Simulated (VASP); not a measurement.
Input of a VASP 6.6.1 run:

File INCAR:

```
PREC = Accurate
ENCUT = 400
EDIFF = 1E-6
ISMEAR = -1
SIGMA = 0.01
LREAL = Auto
LASPH = T
NELM = 120
ALGO = Normal
ISIF = 2
LWAVE = F
LCHARG = F
GGA = PE
NBANDS = 162
GGA_COMPAT = F
```

KPOINTS

```
regular mesh
0
Gamma
  1 1 1
```

Contents of POSCAR:

```
Zn16Se15
1.0
   -5.6648850000      5.6648850000     -5.6648850000
    5.6648850000      5.6648850000      5.6648850000
    5.6648850000     -5.6648850000     -5.6648850000
Zn Se
16 15
Direct
   -0.0023559172     -0.0054309134     -0.0030656403
    0.0019155729      0.2490959658      0.7460987293
    0.0020133683      0.4964512960      0.4988295438
   -0.0023909576      0.7472438540      0.2442489124
    0.2526211035      0.0022713612      0.7544037522
    0.2907992837      0.2490730174      0.4988326330
    0.2526671768      0.5046928578      0.2519803138
    0.2449022354      0.7473141997     -0.0029506336
    0.4994078432      0.0412581191      0.4988993598
    0.4995920482      0.2492523679      0.2907874564
    0.4995650397      0.4964224340      0.0013664002
    0.4994796011      0.7517376787      0.7461526580
    0.7549396854      0.0023139040      0.2520127946
    0.7466918569      0.2491240334      0.0013536903
    0.7109410871      0.4605805767      0.7101096492
    0.7466644954      0.7517867530      0.4988115381
    0.0123482648      0.0064419666      0.2561364441
   -0.0002872079      0.2495337505     -0.0008826305
   -0.0123382028      0.4939652791      0.7436399856
   -0.0003250728      0.7494364846      0.4992493228
    0.2569456397      0.0065928082      0.0119321045
    0.2553000635      0.2492969407      0.7418812562
    0.2553356335      0.4921578284      0.4989971553
    0.2569024790      0.7622216515      0.2563054678
    0.4996028163      0.0050429091      0.7417776354
    0.4996560389      0.4921188162      0.2547147029
    0.4998490702      0.7493856451     -0.0008974586
    0.7423073902      0.0051011627      0.4989909769
    0.7424349303      0.2493280093      0.2547091424
    0.7442773331      0.4938907851     -0.0131563130
    0.7442339959      0.7372913131      0.7435883517
```

Potentials or basis: VASP PAW PBE potentials, release 64 (Zn, Se).

The run is started by

```bash
$ cat potpaw_PBE.64/Zn/POTCAR potpaw_PBE.64/Se/POTCAR > POTCAR
$ mpirun -np 1 vasp_gam > vasp.out
```

Question: Estimate the band gap on the k mesh.

Answer: 2.10 eV.

Question: Estimate the largest force.

Answer: 0.022 eV/Å.

Question: Predict the pressure.

Answer: 0.1 GPa.

Forces on the atoms (eV/Å):
```
Zn   0.000 -0.001  0.002
Zn   0.001  0.002 -0.002
Zn   0.000  0.002  0.000
Zn  -0.001 -0.003  0.000
Zn  -0.001 -0.001  0.003
Zn  -0.007  0.012 -0.012
Zn  -0.001 -0.002  0.002
Zn  -0.002  0.000  0.000
Zn   0.010  0.011  0.008
Zn   0.010 -0.009 -0.010
Zn   0.003  0.000  0.000
Zn   0.001  0.000  0.000
Zn  -0.002 -0.001  0.002
Zn   0.001  0.002 -0.002
Zn  -0.011 -0.016  0.011
Zn   0.000  0.002 -0.001
Se   0.006 -0.003  0.002
Se  -0.010 -0.001  0.009
Se   0.005  0.000 -0.003
Se  -0.013 -0.002  0.009
Se   0.004 -0.003  0.000
Se   0.002 -0.001 -0.001
Se   0.002  0.002  0.000
Se   0.000 -0.004 -0.003
Se   0.002  0.000 -0.002
Se   0.002  0.003  0.002
Se  -0.013  0.000  0.004
Se   0.000  0.000 -0.006
Se   0.003  0.003 -0.004
Se   0.006  0.002 -0.002
Se   0.004  0.002 -0.005
```

Caveat: the k points lie up to 0.78 Å⁻¹ apart.

The PBE single point behind this (31 atoms in its input) took 3.2 min of wall time on one MPI rank of Intel Xeon 8481C. The host was shared, so the time is rough.
